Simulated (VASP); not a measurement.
# MgZr2N (R-3m) in VASP: single point with PBE

Aim: the single point of MgZr2N with PBE.

Program: VASP 6.6.1. These are calculated values, not measurements. Logs are shortened: lines on timing, memory, paths and dates and some standing lists are left out, and cuts for length are marked.

## Step 1: The cell of the first run

It takes space group R-3m (No. 166, trigonal). Conventional cell: a = 5.389 Å, b = 5.389 Å, c = 10.468 Å, α = 90.00°, β = 90.00°, γ = 120.00°. Within 4.1 Å of Mg (site symmetry -3m) lie 8 Zr at 3.12 to 3.28 Å and 6 N at 3.57 Å. Within 2.6 Å of Zr (site symmetry 3m) lie 1 N at 1.95 Å. Within 2.6 Å of N (site symmetry -3m) lie 2 Zr at 1.95 Å.

The cell was generated, and may not be a known phase.

## Step 2: Single point, PBE

INCAR

```
SYSTEM = MgZr2N
PREC = Accurate
ENCUT = 840
EDIFF = 1E-6
ISMEAR = 0
SIGMA = 0.1
LREAL = .FALSE.
LASPH = .TRUE.
NELM = 120
ALGO = Normal
ISIF = 2
LWAVE = .FALSE.
LCHARG = .FALSE.
GGA = PE
NBANDS = 28
GGA_COMPAT = .FALSE.
```

KPOINTS

```
regular mesh
0
G
  12 12 12
  0 0 0
```

POSCAR

```
MgZr2N
1.0
    2.6943722306      1.5555965326      3.4894751078
   -2.6943722306      1.5555965326      3.4894751078
    0.0000000000     -3.1111930652      3.4894751079
Mg Zr N
1 2 1
Direct
    0.5000000000      0.5000000000      0.5000000000
    0.8136959303      0.8136959303      0.8136959303
    0.1863040697      0.1863040697      0.1863040697
    0.0000000000      0.0000000000      0.0000000000
```

Potentials or basis: VASP PAW PBE potentials, release 64 (Mg_sv, Zr_sv, N).

Launch:

```console
$ cat potpaw_PBE.64/Mg_sv/POTCAR potpaw_PBE.64/Zr_sv/POTCAR potpaw_PBE.64/N/POTCAR > POTCAR
$ mpirun -np 1 vasp_std > vasp.out
```

OUTCAR:

```text
SYSTEM = MgZr2N
   PREC = Accurate
   ENCUT = 840
   EDIFF = 1E-6
   ISMEAR = 0
   LREAL = .FALSE.
   LASPH = .TRUE.
   NELM = 120
   ISIF = 2
   GGA = PE

 ion  position               nearest neighbor table
   1  0.500  0.500  0.500-
   2  0.814  0.814  0.814-   4 1.95   3 3.14   3 3.14   3 3.14
   3  0.186  0.186  0.186-   4 1.95   2 3.14   2 3.14   2 3.14
   4  0.000  0.000  0.000-   2 1.95   3 1.95

  LATTYP: Found a trigonal (rhomboedric) cell.
 ALAT       =     4.6750357022
 COS(alpha) =     0.3356830714

  Lattice vectors:

 A1 = (   2.6943722306,   1.5555965326,   3.4894751078)
 A2 = (  -2.6943722306,   1.5555965326,   3.4894751078)
 A3 = (   0.0000000000,  -3.1111930652,   3.4894751079)

Analysis of symmetry for initial positions (statically):
=====================================================================
 Subroutine PRICEL returns:
 Original cell was already a primitive cell.

 Routine SETGRP: Setting up the symmetry group for a
 trigonal (rhombohedral) supercell.

 Subroutine GETGRP returns: Found 12 space group operations
 (whereof 12 operations were pure point group operations)
 out of a pool of 12 trial point group operations.

The static configuration has the point symmetry D_3d.

Analysis of symmetry for dynamics (positions and initial velocities):
=====================================================================
 Subroutine PRICEL returns:
 Original cell was already a primitive cell.

 Routine SETGRP: Setting up the symmetry group for a
 trigonal (rhombohedral) supercell.

 Subroutine GETGRP returns: Found 12 space group operations
 (whereof 12 operations were pure point group operations)
 out of a pool of 12 trial point group operations.

The dynamic configuration has the point symmetry D_3d.

 Subroutine INISYM returns: Found 12 space group operations
 (whereof 12 operations are pure point group operations),
 and found     1 'primitive' translations

----------------------------------------------------------------------------------------

                                     Primitive cell

  volume of cell :      87.7538

  direct lattice vectors                    reciprocal lattice vectors
     2.694372231  1.555596533  3.489475108     0.185571984  0.107140035  0.095525351
    -2.694372231  1.555596533  3.489475108    -0.185571984  0.107140035  0.095525351
     0.000000000 -3.111193065  3.489475108     0.000000000 -0.214280070  0.095525351

  length of vectors
     4.675035702  4.675035702  4.675035702     0.234608271  0.234608271  0.234608271

  position of ions in fractional coordinates (direct lattice)
     0.500000000  0.500000000  0.500000000
     0.813695930  0.813695930  0.813695930
     0.186304070  0.186304070  0.186304070
     0.000000000  0.000000000  0.000000000

  ion indices of the primitive-cell ions
   primitive index   ion index
                 1           1
                 2           2
                 3           3
                 4           4

----------------------------------------------------------------------------------------

 KPOINTS: regular mesh

Automatic generation of k-mesh.
 Grid dimensions read from file:
 generate k-points for:   12   12   12

 Generating k-lattice:

  Cartesian coordinates                     Fractional coordinates (reciprocal lattice)
     0.015464332  0.008928336  0.007960446     0.083333333  0.000000000  0.000000000
    -0.015464332  0.008928336  0.007960446     0.000000000  0.083333333  0.000000000
     0.000000000 -0.017856672  0.007960446     0.000000000  0.000000000  0.083333333

  Length of vectors
     0.019550689  0.019550689  0.019550689

  Shift w.r.t. Gamma in fractional coordinates (k-lattice)
     0.000000000  0.000000000  0.000000000

 Subroutine IBZKPT returns following result:
 ===========================================

 Found    189 irreducible k-points:

 Following reciprocal coordinates:
            Coordinates               Weight
  0.000000  0.000000  0.000000      1.000000
  0.083333  0.000000  0.000000      6.000000
  0.166667  0.000000 -0.000000      6.000000
  0.250000  0.000000  0.000000      6.000000
  0.333333  0.000000  0.000000      6.000000
  0.416667  0.000000  0.000000      6.000000
[... 16 lines left out ...]
  0.500000  0.166667 -0.000000     12.000000
 -0.416667  0.166667 -0.000000     12.000000
 [... further k-points ...]
   k-points           NKPTS =    189   k-points in BZ     NKDIM =    189   number of bands    NBANDS=     28
   number of dos      NEDOS =    301   number of ions     NIONS =      4
   total plane-waves  NPLWV = 110592
   dimension x,y,z NGX =    48 NGY =   48 NGZ =   48
   dimension x,y,z NGXF=    96 NGYF=   96 NGZF=   96
   ions per type =               1   2   1
   NGX,Y,Z   is equivalent  to a cutoff of  17.07, 17.07, 17.07 a.u.
   NGXF,Y,Z  is equivalent  to a cutoff of  34.14, 34.14, 34.14 a.u.
 SYSTEM =  MgZr2N
   PREC   = accura    normal or accurate (medium, high low for compatibility)
   ISTART =      0    job   : 0-new  1-cont  2-samecut
   ICHARG =      2    charge: 1-file 2-atom 10-const
   ISPIN  =      1    spin polarized calculation?
   LNONCOLLINEAR =      F non collinear calculations
   LSORBIT =      F    spin-orbit coupling
   LASPH  =      T    aspherical Exc in radial PAW
   ENCUT  =  840.0 eV  61.74 Ry    7.86 a.u.  11.05 11.05 11.05*2*pi/ulx,y,z
   NELM   =    120;   NELMIN=  2; NELMDL= -5     # of ELM steps
   EDIFF  = 0.1E-05   stopping-criterion for ELM
   LREAL  =      F    real-space projection
   EDIFFG = 0.1E-04   stopping-criterion for IOM
   NSW    =      0    number of steps for IOM
   IBRION =     -1    ionic relax: 0-MD 1-quasi-New 2-CG
   NFREE  =      0    steps in history (QN), initial steepest desc. (CG)
   ISIF   =      2    stress and relaxation
   ISYM   =      2    0-nonsym 1-usesym 2-fastsym
   POTIM  = 0.5000    time-step for ionic-motion
   TEBEG  =    0.0;   TEEND  =   0.0 temperature during run
   PSTRESS=    0.0 pullay stress
   NELECT =      39.0000    total number of electrons
   NUPDOWN=      -1.0000    fix difference up-down
   EMIN   =  10.00;   EMAX   =-10.00  energy-range for DOS
   EFERMI =   0.00;   METHOD = LEGACY
   ISMEAR =     0;   SIGMA  =   0.10  broadening in eV -4-tet -1-fermi 0-gaus
   EFERMI_NEDOS =   21; number of points for ismear=-14 and -15
   IALGO  =     38    algorithm
   IMIX   =      4    mixing-type and parameters
     AMIX     =   0.40;   BMIX     =  1.00
     AMIX_MAG =   1.60;   BMIX_MAG =  1.00
  volume/ion in A,a.u.               =      21.94       148.05
  Fermi-wavevector in a.u.,A,eV,Ry     =   1.249322  2.360876 21.236048  1.560806
  Thomas-Fermi vector in A             =   2.383368
   LORBIT       =      0    0 simple, 1 ext, 2 COOP (PROOUT), +10 PAW based schemes
   GGA     = PE    functional components
   LHFCALC =     F    Hartree Fock is set to
   AEXX    =    0.0000 exact exchange contribution
   IVDW    =     0    specifies the selected vdW correction
   LEPSILON=     F    determine dielectric tensor
   LRPA    =     F    only Hartree local field effects (RPA)
 non-spin polarized calculation
 Gauss-broadening in eV      SIGMA  =   0.10
  energy-cutoff  :      840.00
  volume of cell :       87.75
 maximum number of plane-waves:      4883
 NGX is ok and might be reduce to    48

 number of electron      39.0000004 magnetization

 Free energy of the ion-electron system (eV)
  ---------------------------------------------------
  ext. energy  EPLUGINS =         0.00000000
  ---------------------------------------------------
  free energy    TOTEN  =       -25.99199435 eV

  energy without entropy =      -25.97963717  energy(sigma->0) =      -25.98581576

 E-fermi :   5.6000     XC(G=0):  -9.7594

 val. band max:        5.5998900264   @ k =  -0.4167   0.3333   0.0833
 cond. band min:       5.6024315773   @ k =   0.4167   0.0833   0.0000
 fundamental gap:      0.0025415509
 Fermi energy:         5.6000161097

 k-point     1 :       0.0000    0.0000    0.0000
  band No.  band energies     occupation
      1     -69.8941      2.00000
      2     -43.4983      2.00000
      3     -43.4067      2.00000
      4     -36.7210      2.00000
      5     -36.6225      2.00000
      6     -36.6225      2.00000
[... 20 lines left out ...]
     27       9.3706      0.00000
     28      10.5317      0.00000

 k-point     2 :       0.0833    0.0000    0.0000
  band No.  band energies     occupation
      1     -69.8940      2.00000
      2     -43.4969      2.00000
      3     -43.4080      2.00000
      4     -36.7210      2.00000
      5     -36.6225      2.00000
      6     -36.6225      2.00000
[... 20 lines left out ...]
     27       9.3139      0.00000
     28      10.2697      0.00000

 k-point     3 :       0.1667    0.0000   -0.0000
  band No.  band energies     occupation
      1     -69.8941      2.00000
      2     -43.4930      2.00000
      3     -43.4120      2.00000
      4     -36.7210      2.00000
      5     -36.6225      2.00000
      6     -36.6225      2.00000
[... 20 lines left out ...]
     27       9.3153      0.00000
     28       9.8355      0.00000

 k-point     4 :       0.2500    0.0000    0.0000
  band No.  band energies     occupation
      1     -69.8941      2.00000
      2     -43.4868      2.00000
      3     -43.4182      2.00000
      4     -36.7210      2.00000
      5     -36.6225      2.00000
      6     -36.6225      2.00000
[... 20 lines left out ...]
     27       9.4805      0.00000
     28       9.5070      0.00000

 k-point     5 :       0.3333    0.0000    0.0000
  band No.  band energies     occupation
      1     -69.8941      2.00000
      2     -43.4792      2.00000
      3     -43.4257      2.00000
      4     -36.7211      2.00000
      5     -36.6225      2.00000
      6     -36.6224      2.00000
[... 20 lines left out ...]
     27       9.2542      0.00000
     28       9.6663      0.00000

 k-point     6 :       0.4167    0.0000    0.0000
  band No.  band energies     occupation
      1     -69.8941      2.00000
      2     -43.4719      2.00000
      3     -43.4330      2.00000
      4     -36.7211      2.00000
      5     -36.6225      2.00000
      6     -36.6224      2.00000
[... 463 lines left out ...]
      5     -36.6226      2.00000
      6     -36.6224      2.00000
[... 20 lines left out ...]
     27       9.3781      0.00000
     28       9.6537      0.00000

 k-point    22 :       0.4167    0.1667    0.0000
  band No.  band energies     occupation
      1     -69.8941      2.00000
      2     -43.4751      2.00000
      3     -43.4296      2.00000
      4     -36.7211      2.00000
      5     -36.6225      2.00000
      6     -36.6224      2.00000
[... 20 lines left out ...]
     27       9.2105      0.00000
     28       9.5063      0.00000

 k-point    23 :       0.5000    0.1667   -0.0000
  band No.  band energies     occupation
      1     -69.8941      2.00000
      2     -43.4677      2.00000
      3     -43.4370      2.00000
      4     -36.7211      2.00000
      5     -36.6225      2.00000
      6     -36.6224      2.00000
[... 20 lines left out ...]
     27       9.1740      0.00000
     28       9.4082      0.00000

 k-point    24 :      -0.4167    0.1667   -0.0000
  band No.  band energies     occupation
      1     -69.8941      2.00000
      2     -43.4644      2.00000
      3     -43.4405      2.00000
      4     -36.7211      2.00000
      5     -36.6225      2.00000
      6     -36.6224      2.00000
[... 20 lines left out ...]
     27       9.2366      0.00000
     28       9.3657      0.00000

 [... further k-points ...]

------------------------ aborting loop because EDIFF is reached ----------------------------------------

  FORCE on cell =-STRESS in cart. coord.  units (eV):
  Direction    XX          YY          ZZ          XY          YZ          ZX
  --------------------------------------------------------------------------------------
  -------------------------------------------------------------------------------------
  Total       -0.0466099     -0.0466099      0.1257301      0.0000000      0.0000000      0.0000000
  in kB       -0.8509861     -0.8509861      2.2955351      0.0000000      0.0000000      0.0000000
  external PRESSURE =       0.1978543 kB  Pullay stress =       0.0000000 kB

 VOLUME and BASIS-vectors are now :
 -----------------------------------------------------------------------------
  energy-cutoff  :      840.00
  volume of cell :       87.75
      direct lattice vectors                 reciprocal lattice vectors
     2.694372231  1.555596533  3.489475108     0.185571984  0.107140035  0.095525351
    -2.694372231  1.555596533  3.489475108    -0.185571984  0.107140035  0.095525351
     0.000000000 -3.111193065  3.489475108     0.000000000 -0.214280070  0.095525351

 POSITION                                       TOTAL-FORCE (eV/Angst)
 -----------------------------------------------------------------------------------
      0.00000      0.00000      5.23421        -0.000000     -0.000000      0.000000
      0.00000      0.00000      8.51812        -0.000000     -0.000000     -0.040019
      0.00000      0.00000      1.95031        -0.000000      0.000000      0.040019
      0.00000      0.00000      0.00000         0.000000      0.000000      0.000000
 -----------------------------------------------------------------------------------
    total drift:                                0.000000     -0.000000      0.000000

  FREE ENERGIE OF THE ION-ELECTRON SYSTEM (eV)
  ---------------------------------------------------
  free  energy   TOTEN  =       -25.9919943530 eV

  energy  without entropy=      -25.9796371687  energy(sigma->0) =      -25.98581576
```

Run time: 7.5 min. Hardware: 1 thread of Intel Xeon 6975P-C (Granite Rapids), shared host; peak memory 0.98 GiB.

Results:

- Free energy: -25.9920 eV
- Pressure: 0.0 GPa
- Largest force: 0.040 eV/Å
- Band gap on the k mesh: zero (an odd number of electrons rules out a gap without spin polarisation)

Forces in eV/Å, atoms in the order of the input:
```
Mg   0.000  0.000  0.000
Zr   0.000  0.000 -0.040
Zr   0.000  0.000  0.040
N    0.000  0.000  0.000
```

Levels at points of the mesh, in eV from the Fermi level:
| k point | band 16 | band 17 | band 18 | band 19 | band 20 | band 21 | band 22 | band 23 |
| --- | --- | --- | --- | --- | --- | --- | --- | --- |
| (0.00, 0.00, 0.00) | -4.03 | -3.93 | 0.04 | 0.04 | 0.48 | 0.48 | 1.19 | 1.19 |
| (0.50, 0.00, 0.00) | -3.71 | -2.21 | -1.74 | -0.49 | -0.22 | -0.08 | 1.61 | 1.77 |
| (0.50, 0.50, 0.00) | -3.30 | -2.93 | -1.09 | -0.82 | -0.60 | 0.57 | 0.96 | 1.40 |
| (0.50, 0.50, 0.50) | -3.33 | -3.33 | -1.37 | -1.08 | -1.08 | 0.57 | 0.57 | 1.23 |
